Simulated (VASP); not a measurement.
A run of VASP 6.6.1 is set up as follows.

Contents of INCAR:

```
  ALGO = Normal
  EDIFF = 1E-6
  ENCUT = 520
  GGA = PE
  GGA_COMPAT = F
  ISIF = 2
  ISMEAR = -1
  LASPH = T
  LCHARG = F
  LREAL = F
  LWAVE = F
  NBANDS = 85
  NELM = 120
  PREC = Accurate
  SIGMA = 0.01
```

KPOINTS

```
k-points
0
Gamma
  1 1 1
```

File POSCAR:

```
GaSi11N15
1.0
    7.6633883300      0.0000000000      0.0000000000
   -3.8316941700      6.6366889800      0.0000000000
    0.0000000000      0.0000000000      5.8522780000
Si N Ga
11 15 1
Direct
    0.2280073480      0.8151955013      0.3706452428
    0.4007117597      0.2276700030      0.1228408835
    0.8220843782      0.5931947409      0.1228627553
    0.1732474913      0.3990015214      0.3706303768
    0.5968864923      0.7692524112      0.3738067467
    0.7669018003      0.1759235672      0.1228470349
    0.2279869834      0.8151466818      0.8751250368
    0.8213263834      0.5874017920      0.6228526738
    0.1732351812      0.3989638520      0.8750551495
    0.5968947388      0.7692537673      0.8718974047
    0.7787664721      0.1745026780      0.6228436175
    0.3339636533      0.6631769265      0.3778031392
    0.6619565337      0.3329143503      0.1228494272
    0.9663049708      0.6715865416      0.3754473045
    0.3060225791      0.9643034379      0.1228591670
    0.6715344063      0.7048245012      0.1228528447
    0.3158972790      0.2863857272      0.3610356514
    0.0273228853      0.3408035252      0.1228454971
    0.7039820775      0.0312692068      0.3728903514
    0.3339593625      0.6631508593      0.8679174161
    0.9662966594      0.6715725286      0.8702684664
    0.6824858800      1.3312248060      0.6228465223
    0.6697392171      0.6997368739      0.6228516485
    0.3158262234      0.2862814584      0.8846285156
    0.0388814496      0.3239130245      0.6228384913
    0.7039948764      0.0312713163      0.8728025224
    0.3979349813      0.2075949324      0.6228222583
```

Potentials or basis: VASP PAW PBE potentials, release 64 (Si, N, Ga_d).

Command:

```bash
$ cat potpaw_PBE.64/Si/POTCAR potpaw_PBE.64/N/POTCAR potpaw_PBE.64/Ga_d/POTCAR > POTCAR
$ mpirun -np 1 vasp_gam > vasp.out
```

What does it give for the largest force?

0.028 eV/Å.

What does it give for the band gap on the k mesh?

2.86 eV.

Predict the pressure.

2.8 GPa.

Forces on the atoms (eV/Å):
```
Si  -0.013 -0.009 -0.014
Si   0.003 -0.006  0.000
Si   0.001  0.010  0.000
Si  -0.005  0.001  0.011
Si   0.004 -0.006  0.000
Si   0.000 -0.002  0.000
Si  -0.013 -0.008  0.013
Si  -0.003  0.023  0.000
Si  -0.005  0.001 -0.010
Si   0.004 -0.006  0.000
Si   0.007 -0.006  0.000
N    0.015 -0.008 -0.001
N   -0.008 -0.005  0.000
N   -0.008 -0.003  0.010
N    0.004  0.025  0.000
N   -0.005  0.001  0.000
N    0.009 -0.011  0.003
N    0.006  0.001  0.000
N    0.000  0.005  0.006
N    0.016 -0.008  0.001
N   -0.008 -0.003 -0.009
N   -0.004 -0.015  0.000
N    0.005 -0.001  0.000
N    0.008 -0.010 -0.003
N    0.000  0.007  0.000
N    0.000  0.005 -0.006
Ga  -0.011  0.026  0.000
```

Caveat: the k points lie up to 1.07 Å⁻¹ apart.

The PBE single point behind this (27 atoms in its input) took 42 s of wall time on one MPI rank of Intel Xeon Platinum 8375C (Ice Lake). The host was shared with other jobs.
